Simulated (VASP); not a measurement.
# C in VASP: notebook, part 2 of 2

VASP 6.6.1. The steps go on from the part before.

### Step 3. Single point, LDA

This run uses another cell than the first one.

Contents of INCAR:

```
SYSTEM = C
PREC = Accurate
ENCUT = 520
EDIFF = 1E-6
ISMEAR = 0
SIGMA = 0.1
LREAL = .FALSE.
LASPH = .TRUE.
NELM = 120
ALGO = Normal
ISIF = 2
LWAVE = .FALSE.
LCHARG = .FALSE.
LDIPOL = .TRUE.
IDIPOL = 3
DIPOL = 0.5 0.5 0.500
GGA = CA
NBANDS = 11
GGA_COMPAT = .FALSE.
NELMDL = -8
```

Contents of KPOINTS:

```
Automatic mesh
0
G
  21 21 1
  0 0 0
```

Contents of POSCAR:

```
C
1.0
    2.4520000000      0.0000000000      0.0000000000
   -1.2260000000      2.1234942901      0.0000000000
    0.0000000000      0.0000000000     28.0000000000
C
2
Direct
    0.3333333333      0.6666666667      0.5153035714
    0.6666666667      0.3333333333      0.4846964286
```

Potentials or basis: VASP PAW LDA potentials, release 64 (C).

Command:

```bash
$ cat potpaw_LDA.64/C/POTCAR > POTCAR
$ mpirun -np 1 vasp_std > vasp.out
```

OUTCAR:

```text
SYSTEM = C
   PREC = Accurate
   ENCUT = 520
   EDIFF = 1E-6
   ISMEAR = 0
   LREAL = .FALSE.
   LASPH = .TRUE.
   NELM = 120
   ISIF = 2
   GGA = CA
   NELMDL = -8

 ion  position               nearest neighbor table
   1  0.333  0.667  0.515-   2 1.65   2 1.65   2 1.65
   2  0.667  0.333  0.485-   1 1.65   1 1.65   1 1.65

  LATTYP: Found a hexagonal cell.
 ALAT       =     2.4520000000
 C/A-ratio  =    11.4192495922

  Lattice vectors:

 A1 = (   2.4520000000,   0.0000000000,   0.0000000000)
 A2 = (  -1.2260000000,   2.1234942901,   0.0000000000)
 A3 = (   0.0000000000,   0.0000000000,  28.0000000000)

Analysis of symmetry for initial positions (statically):
=====================================================================
 Subroutine PRICEL returns:
 Original cell was already a primitive cell.

 Routine SETGRP: Setting up the symmetry group for a
 hexagonal supercell.

 Subroutine GETGRP returns: Found 12 space group operations
 (whereof 12 operations were pure point group operations)
 out of a pool of 24 trial point group operations.

The static configuration has the point symmetry D_3d.

Analysis of symmetry for dynamics (positions and initial velocities):
=====================================================================
 Subroutine PRICEL returns:
 Original cell was already a primitive cell.

 Routine SETGRP: Setting up the symmetry group for a
 hexagonal supercell.

 Subroutine GETGRP returns: Found 12 space group operations
 (whereof 12 operations were pure point group operations)
 out of a pool of 24 trial point group operations.

The dynamic configuration has the point symmetry D_3d.

 Subroutine INISYM returns: Found 12 space group operations
 (whereof 12 operations are pure point group operations),
 and found     1 'primitive' translations

----------------------------------------------------------------------------------------

                                     Primitive cell

  volume of cell :     145.7906

  direct lattice vectors                    reciprocal lattice vectors
     2.452000000  0.000000000  0.000000000     0.407830343  0.235460958  0.000000000
    -1.226000000  2.123494290  0.000000000     0.000000000  0.470921916  0.000000000
     0.000000000  0.000000000 28.000000000     0.000000000  0.000000000  0.035714286

  length of vectors
     2.452000000  2.452000000 28.000000000     0.470921916  0.470921916  0.035714286

  position of ions in fractional coordinates (direct lattice)
     0.333333333  0.666666667  0.515303571
     0.666666667  0.333333333  0.484696429

  ion indices of the primitive-cell ions
   primitive index   ion index
                 1           1
                 2           2

----------------------------------------------------------------------------------------

 KPOINTS: Automatic mesh

Automatic generation of k-mesh.
 Grid dimensions read from file:
 generate k-points for:   21   21    1

 Generating k-lattice:

  Cartesian coordinates                     Fractional coordinates (reciprocal lattice)
     0.019420493  0.011212427  0.000000000     0.047619048  0.000000000  0.000000000
     0.000000000  0.022424853  0.000000000     0.000000000  0.047619048  0.000000000
[... 42 lines left out ...]
   total plane-waves  NPLWV =  68040
   dimension x,y,z NGX =    18 NGY =   18 NGZ =  210
   dimension x,y,z NGXF=    36 NGYF=   36 NGZF=  420
   ions per type =               2
   NGX,Y,Z   is equivalent  to a cutoff of  12.20, 12.20, 12.47 a.u.
   NGXF,Y,Z  is equivalent  to a cutoff of  24.41, 24.41, 24.94 a.u.
 SYSTEM =  C
   PREC   = accura    normal or accurate (medium, high low for compatibility)
   ISTART =      0    job   : 0-new  1-cont  2-samecut
   ICHARG =      2    charge: 1-file 2-atom 10-const
   ISPIN  =      1    spin polarized calculation?
   LNONCOLLINEAR =      F non collinear calculations
   LSORBIT =      F    spin-orbit coupling
   LASPH  =      T    aspherical Exc in radial PAW
   ENCUT  =  520.0 eV  38.22 Ry    6.18 a.u.   4.56  4.56 52.06*2*pi/ulx,y,z
   NELM   =    120;   NELMIN=  2; NELMDL= -8     # of ELM steps
   EDIFF  = 0.1E-05   stopping-criterion for ELM
   LREAL  =      F    real-space projection
   EDIFFG = 0.1E-04   stopping-criterion for IOM
   NSW    =      0    number of steps for IOM
   IBRION =     -1    ionic relax: 0-MD 1-quasi-New 2-CG
   NFREE  =      0    steps in history (QN), initial steepest desc. (CG)
   ISIF   =      2    stress and relaxation
   ISYM   =      2    0-nonsym 1-usesym 2-fastsym
   POTIM  = 0.5000    time-step for ionic-motion
   TEBEG  =    0.0;   TEEND  =   0.0 temperature during run
   PSTRESS=    0.0 pullay stress
   NELECT =       8.0000    total number of electrons
   NUPDOWN=      -1.0000    fix difference up-down
   EMIN   =  10.00;   EMAX   =-10.00  energy-range for DOS
   EFERMI =   0.00;   METHOD = LEGACY
   ISMEAR =     0;   SIGMA  =   0.10  broadening in eV -4-tet -1-fermi 0-gaus
   EFERMI_NEDOS =   21; number of points for ismear=-14 and -15
   IALGO  =     38    algorithm
   IMIX   =      4    mixing-type and parameters
     AMIX     =   0.40;   BMIX     =  1.00
     AMIX_MAG =   1.60;   BMIX_MAG =  1.00
  volume/ion in A,a.u.               =      72.90       491.92
  Fermi-wavevector in a.u.,A,eV,Ry     =   0.622102  1.175602  5.265604  0.387011
  Thomas-Fermi vector in A             =   1.681840
   LORBIT       =      0    0 simple, 1 ext, 2 COOP (PROOUT), +10 PAW based schemes
   GGA     = CA    functional components
   LHFCALC =     F    Hartree Fock is set to
   AEXX    =    0.0000 exact exchange contribution
   IVDW    =     0    specifies the selected vdW correction
   LEPSILON=     F    determine dielectric tensor
   LRPA    =     F    only Hartree local field effects (RPA)
 non-spin polarized calculation
 Gauss-broadening in eV      SIGMA  =   0.10
  energy-cutoff  :      520.00
  volume of cell :      145.79
 maximum number of plane-waves:      3976
   NGX =  9   NGY =  9   NGZ =105

 number of electron       7.9999999 magnetization

 dipolmoment           0.000000      0.000000     -0.000000 electrons x Angstroem

 Free energy of the ion-electron system (eV)
  ---------------------------------------------------
  ext. energy  EPLUGINS =         0.00000000
  ---------------------------------------------------
  free energy    TOTEN  =       -14.18700928 eV

  energy without entropy =      -14.17941416  energy(sigma->0) =      -14.18321172

 E-fermi :  -4.5920     XC(G=0):  -1.8286

 val. band max:       -4.6549224792   @ k =   0.3810   0.2381   0.0000
 cond. band min:      -4.5847493866   @ k =   0.0952   0.0476   0.0000
 fundamental gap:      0.0701730926
 Fermi energy:        -4.5920014853

 k-point     1 :       0.0000    0.0000    0.0000
  band No.  band energies     occupation
      1     -21.8877      2.00000
      2     -11.5692      2.00000
      3      -4.9066      1.99999
      4      -2.9712      0.00000
      5      -2.9712      0.00000
      6       0.7881      0.00000
      7       1.0807      0.00000
      8       1.3638      0.00000
      9       1.5763      0.00000
     10       2.2463      0.00000
     11       2.6004      0.00000
[... 309 lines left out ...]
 k-point    24 :       0.1905    0.0952    0.0000
  band No.  band energies     occupation
      1     -20.2540      2.00000
      2      -9.9781      2.00000
      3      -7.9564      2.00000
      4      -5.6437      2.00000
      5      -3.8538      0.00000
      6       2.3827      0.00000
      7       2.8527      0.00000
      8       3.2731      0.00000
      9       3.5422      0.00000
     10       3.6808      0.00000
     11       4.2374      0.00000

 [... further k-points ...]

------------------------ aborting loop because EDIFF is reached ----------------------------------------

 vacuum level on the upper side and lower side of the slab       (xc-potential included)        -0.009        -0.009

  FORCE on cell =-STRESS in cart. coord.  units (eV):
  Direction    XX          YY          ZZ          XY          YZ          ZX
  --------------------------------------------------------------------------------------
  -------------------------------------------------------------------------------------
  Total       -0.2325010     -0.2325010     -8.5197300      0.0000000      0.0000000     -0.0000000
  in kB       -2.5550880     -2.5550880    -93.6282308      0.0000000      0.0000000     -0.0000000
  external PRESSURE =     -32.9128023 kB  Pullay stress =       0.0000000 kB

 VOLUME and BASIS-vectors are now :
 -----------------------------------------------------------------------------
  energy-cutoff  :      520.00
  volume of cell :      145.79
      direct lattice vectors                 reciprocal lattice vectors
     2.452000000  0.000000000  0.000000000     0.407830343  0.235460958  0.000000000
    -1.226000000  2.123494290  0.000000000     0.000000000  0.470921916  0.000000000
     0.000000000  0.000000000 28.000000000     0.000000000  0.000000000  0.035714286

 POSITION                                       TOTAL-FORCE (eV/Angst)
 -----------------------------------------------------------------------------------
     -0.00000      1.41566     14.42850         0.000000      0.000000     -9.927588
      1.22600      0.70783     13.57150        -0.000000     -0.000000      9.927588
 -----------------------------------------------------------------------------------
    total drift:                               -0.000000     -0.000000     -0.000000

  FREE ENERGIE OF THE ION-ELECTRON SYSTEM (eV)
  ---------------------------------------------------
  free  energy   TOTEN  =       -14.1870092833 eV

  energy  without entropy=      -14.1794141565  energy(sigma->0) =      -14.18321172

 vacuum level on the upper side and lower side of the slab         1.197         1.197
```

OSZICAR:

```text
N       E                     dE             d eps       ncg     rms          rms(c)
DAV:   1     0.523909582366E+02    0.52391E+02   -0.29317E+03  1064   0.506E+02
DAV:   2    -0.974422052632E+01   -0.62135E+02   -0.51894E+02  1705   0.951E+01
DAV:   3    -0.145923152512E+02   -0.48481E+01   -0.47525E+01  1732   0.369E+01
[... 15 lines left out ...]
DAV:  19    -0.141869798842E+02   -0.26340E-05   -0.36696E-07  1670   0.256E-03    0.844E-04
DAV:  20    -0.141870045932E+02   -0.24709E-04   -0.32255E-06  1379   0.269E-03    0.523E-04
DAV:  21    -0.141870058054E+02   -0.12122E-05   -0.11729E-08  1460   0.560E-04    0.328E-04
DAV:  22    -0.141870090517E+02   -0.32463E-05   -0.10049E-07  1343   0.845E-04    0.234E-04
DAV:  23    -0.141870092833E+02   -0.23164E-06   -0.34257E-09  1404   0.254E-04
   1 F= -.14187009E+02 E0= -.14183212E+02  d E =-.759513E-02
```

stdout:

```text
POSCAR found type information on POSCAR C
 POSCAR found :  1 types and       2 ions
 scaLAPACK will be used
 LDA part: xc-table for (Slater(with rela. corr.)+CA(PZ))
 , standard interpolation
 POSCAR, INCAR and KPOINTS ok, starting setup
 FFT: planning ... GRIDC
 FFT: planning ... GRID_SOFT
 FFT: planning ... GRID
 WAVECAR not read
 entering main loop
```

Run time: 2.1 min. Hardware: 1 thread of Intel Xeon (Emerald Rapids), shared host; peak memory 0.22 GiB.

Results:

| Quantity | Value |
| --- | --- |
| Free energy | -14.1870 eV |
| Largest force | 9.928 eV/Å |
| Band gap on the k mesh | zero (bands 4 and 5 overlap by 2.09 eV) |

Forces in eV/Å, atoms in the order of the input:
```
C    0.000  0.000 -9.928
C    0.000  0.000  9.928
```

Levels at points of the mesh, in eV from the Fermi level:
```
           k point  band 2  band 3  band 4  band 5  band 6  band 7
(0.00, 0.00, 0.00)   -6.98   -0.31    1.62    1.62    5.38    5.67
```

### Step 4. Single point, LDA

This run uses another cell than the first one.

Contents of INCAR:

```
PREC = Accurate
ENCUT = 520
EDIFF = 1E-6
ISMEAR = 0
SIGMA = 0.1
LREAL = F
LASPH = T
NELM = 120
ALGO = Normal
ISIF = 2
LWAVE = F
LCHARG = F
LDIPOL = T
IDIPOL = 3
DIPOL = 0.5 0.5 0.500
NBANDS = 11
GGA_COMPAT = F
NELMDL = -8
```

Contents of KPOINTS:

```
regular mesh
0
Gamma
  21 21 1
```

Contents of POSCAR:

```
C
1.0
    2.5150000000      0.0000000000      0.0000000000
   -1.2575000000      2.1780538905      0.0000000000
    0.0000000000      0.0000000000     28.0000000000
C
2
Direct
    0.3333333333      0.6666666667      0.5025535714
    0.6666666667      0.3333333333      0.4974464286
```

Potentials or basis: VASP PAW LDA potentials, release 64 (C).

Command:

```bash
$ cat potpaw_LDA.64/C/POTCAR > POTCAR
$ mpirun -np 1 vasp_std > vasp.out
```

OUTCAR:

```text
PREC = Accurate
   ENCUT = 520
   EDIFF = 1E-6
   ISMEAR = 0
   LREAL = F
   LASPH = T
   NELM = 120
   ISIF = 2
   NELMDL = -8

 ion  position               nearest neighbor table
   1  0.333  0.667  0.503-   2 1.46   2 1.46   2 1.46
   2  0.667  0.333  0.497-   1 1.46   1 1.46   1 1.46

  LATTYP: Found a hexagonal cell.
 ALAT       =     2.5150000000
 C/A-ratio  =    11.1332007952

  Lattice vectors:

 A1 = (   2.5150000000,   0.0000000000,   0.0000000000)
 A2 = (  -1.2575000000,   2.1780538905,   0.0000000000)
 A3 = (   0.0000000000,   0.0000000000,  28.0000000000)

Analysis of symmetry for initial positions (statically):
=====================================================================
 Subroutine PRICEL returns:
 Original cell was already a primitive cell.

 Routine SETGRP: Setting up the symmetry group for a
 hexagonal supercell.

 Subroutine GETGRP returns: Found 12 space group operations
 (whereof 12 operations were pure point group operations)
 out of a pool of 24 trial point group operations.

The static configuration has the point symmetry D_3d.

Analysis of symmetry for dynamics (positions and initial velocities):
=====================================================================
 Subroutine PRICEL returns:
 Original cell was already a primitive cell.

 Routine SETGRP: Setting up the symmetry group for a
 hexagonal supercell.

 Subroutine GETGRP returns: Found 12 space group operations
 (whereof 12 operations were pure point group operations)
 out of a pool of 24 trial point group operations.

The dynamic configuration has the point symmetry D_3d.

 Subroutine INISYM returns: Found 12 space group operations
 (whereof 12 operations are pure point group operations),
 and found     1 'primitive' translations

----------------------------------------------------------------------------------------

                                     Primitive cell

  volume of cell :     153.3786
[... 124 lines left out ...]
 maximum number of plane-waves:      4173
 NGX is ok and might be reduce to    20

 dipolmoment           0.000000      0.000000      0.000000 electrons x Angstroem

 number of electron       8.0000001 magnetization

 dipolmoment           0.000000      0.000000     -0.000000 electrons x Angstroem

 Free energy of the ion-electron system (eV)
  ---------------------------------------------------
  ext. energy  EPLUGINS =         0.00000000
  ---------------------------------------------------
  free energy    TOTEN  =       -19.89496635 eV

  energy without entropy =      -19.89445462  energy(sigma->0) =      -19.89471048

 E-fermi :  -3.6912     XC(G=0):  -1.6057

 val. band max:       -3.6912006928   @ k =   0.3333   0.3333   0.0000
 cond. band min:      -3.6912006895   @ k =   0.3333   0.3333   0.0000
 fundamental gap:      0.0000000034
 Fermi energy:        -3.6912006908

 k-point     1 :       0.0000    0.0000    0.0000
  band No.  band energies     occupation
      1     -22.4302      2.00000
      2     -10.8554      2.00000
      3      -6.5368      2.00000
      4      -6.5368      2.00000
      5      -0.1960      0.00000
      6       0.8569      0.00000
      7       1.0783      0.00000
      8       1.4565      0.00000
      9       1.6946      0.00000
     10       2.4685      0.00000
     11       2.7390      0.00000
[... 309 lines left out ...]
 k-point    24 :       0.1905    0.0952    0.0000
  band No.  band energies     occupation
      1     -20.9972      2.00000
      2     -10.5472      2.00000
      3      -9.1722      2.00000
      4      -8.8790      2.00000
      5       1.4328      0.00000
      6       2.8152      0.00000
      7       3.0218      0.00000
      8       3.1874      0.00000
      9       3.4546      0.00000
     10       3.8191      0.00000
     11       4.4492      0.00000

 [... further k-points ...]

------------------------ aborting loop because EDIFF is reached ----------------------------------------

 vacuum level on the upper side and lower side of the slab       (xc-potential included)        -0.009        -0.009

  FORCE on cell =-STRESS in cart. coord.  units (eV):
  Direction    XX          YY          ZZ          XY          YZ          ZX
  --------------------------------------------------------------------------------------
  -------------------------------------------------------------------------------------
  Total       -3.5587929     -3.5587929     -0.3744353      0.0000000      0.0000000      0.0000000
  in kB      -37.1748013    -37.1748013     -3.9113143      0.0000000      0.0000000      0.0000000
  external PRESSURE =     -26.0869723 kB  Pullay stress =       0.0000000 kB

 VOLUME and BASIS-vectors are now :
 -----------------------------------------------------------------------------
  energy-cutoff  :      520.00
  volume of cell :      153.38
      direct lattice vectors                 reciprocal lattice vectors
     2.515000000  0.000000000  0.000000000     0.397614314  0.229562731  0.000000000
    -1.257500000  2.178053891  0.000000000     0.000000000  0.459125463  0.000000000
     0.000000000  0.000000000 28.000000000     0.000000000  0.000000000  0.035714286

 POSITION                                       TOTAL-FORCE (eV/Angst)
 -----------------------------------------------------------------------------------
     -0.00000      1.45204     14.07150         0.000000     -0.000000     -2.535726
      1.25750      0.72602     13.92850        -0.000000      0.000000      2.535726
 -----------------------------------------------------------------------------------
    total drift:                                0.000000     -0.000000     -0.000000

  FREE ENERGIE OF THE ION-ELECTRON SYSTEM (eV)
  ---------------------------------------------------
  free  energy   TOTEN  =       -19.8949663529 eV

  energy  without entropy=      -19.8944546163  energy(sigma->0) =      -19.89471048

 vacuum level on the upper side and lower side of the slab         1.068         1.068
```

OSZICAR:

```text
N       E                     dE             d eps       ncg     rms          rms(c)
DAV:   1     0.521408736431E+02    0.52141E+02   -0.31147E+03  1112   0.504E+02
DAV:   2    -0.151908132446E+02   -0.67332E+02   -0.54407E+02  1515   0.103E+02
DAV:   3    -0.209934956988E+02   -0.58027E+01   -0.57501E+01  1586   0.404E+01
[... 15 lines left out ...]
DAV:  19    -0.198949460451E+02   -0.56032E-04   -0.43286E-06  1257   0.519E-03    0.425E-03
DAV:  20    -0.198949553842E+02   -0.93391E-05   -0.59338E-08  1459   0.101E-03    0.475E-04
DAV:  21    -0.198949628657E+02   -0.74815E-05   -0.17985E-07  1287   0.187E-03    0.124E-03
DAV:  22    -0.198949658246E+02   -0.29589E-05   -0.56978E-08  1272   0.116E-03    0.102E-04
DAV:  23    -0.198949663529E+02   -0.52828E-06   -0.18996E-09  1379   0.235E-04
   1 F= -.19894966E+02 E0= -.19894710E+02  d E =-.511737E-03
```

stdout:

```text
POSCAR found type information on POSCAR C
 POSCAR found :  1 types and       2 ions
 scaLAPACK will be used
 LDA part: xc-table for (Slater(with rela. corr.)+CA(PZ))
 , standard interpolation
 POSCAR, INCAR and KPOINTS ok, starting setup
 FFT: planning ... GRIDC
 FFT: planning ... GRID_SOFT
 FFT: planning ... GRID
 WAVECAR not read
 entering main loop
```

Run time: 2.4 min. Hardware: 1 thread of Intel Xeon 8481C, shared host; peak memory 0.24 GiB.

What came out:

| Property | Result |
| --- | --- |
| Free energy | -19.8950 eV |
| Largest force | 2.536 eV/Å |
| Band gap on the k mesh | zero (filled and empty bands touch) |

Forces on the atoms (eV/Å):
```
C    0.000  0.000 -2.536
C    0.000  0.000  2.536
```

Levels at points of the mesh, in eV from the Fermi level:
| k point | band 1 | band 2 | band 3 | band 4 | band 5 | band 6 | band 7 | band 8 | band 9 |
| --- | --- | --- | --- | --- | --- | --- | --- | --- | --- |
| (0.00, 0.00, 0.00) | -18.74 | -7.16 | -2.85 | -2.85 | 3.50 | 4.55 | 4.77 | 5.15 | 5.39 |

### Step 5. Overview

```csv
cell,gap on the mesh (eV),largest force (eV/Å)
"a = 2.577, b = 2.577, c = 28.000 Å, angles 90.0, 90.0, 120.0°, 2 atoms, atomic positions A",none,10.85
"a = 2.452, b = 2.452, c = 28.000 Å, angles 90.0, 90.0, 120.0°, 2 atoms, atomic positions B",none,9.93
"a = 2.515, b = 2.515, c = 28.000 Å, angles 90.0, 90.0, 120.0°, 2 atoms, atomic positions C",none,2.54
```

Alike in all rows: task single point; level LDA; potentials or basis VASP PAW LDA potentials, release 64 (C); no spin polarisation; k mesh 21 × 21 × 1; cutoff (eV) 520; smearing gaussian 0.1 eV.

Absolute energies hang on the potentials; compare differences alone.

The gap in the log of VASP goes by the Fermi energy; the results here count the filled bands.